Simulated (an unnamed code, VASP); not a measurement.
I: VASP beside the unnamed code

```
I
1.0
     0.00000    2.27047    3.44748
     2.17364    0.00000    3.44748
     2.17364    2.27047    0.00000
I
1
Direct
  0.00000 0.00000 0.00000
```

Alike in both runs: functional PBEsol; dispersion D3(BJ); k mesh 11 × 11 × 11; occupations gaussian, width 0.05 eV; no spin polarisation.

The unnamed code relaxed the structure, and its values are those at the end. VASP's run is a single point on that final structure, the one shown.

```csv
,VASP,unnamed code
version,VASP 6.6.1,unnamed code
potentials or method,"VASP PAW PBE potentials, release 64 (I), cutoff 500 eV","plane waves, PAW"
valence electrons in the cell,7,17
```

|  | VASP | unnamed code | unnamed code less VASP |
| --- | --- | --- | --- |
| pressure (GPa) | 0.0 | 0.0 | 0.00 |

VASP's potentials were made for PBE, not for PBEsol. VASP's potentials hold 7 valence electrons a cell and the unnamed code's 17, so a difference there can come from the potentials and not from the codes.

Spin-orbit coupling is off throughout.
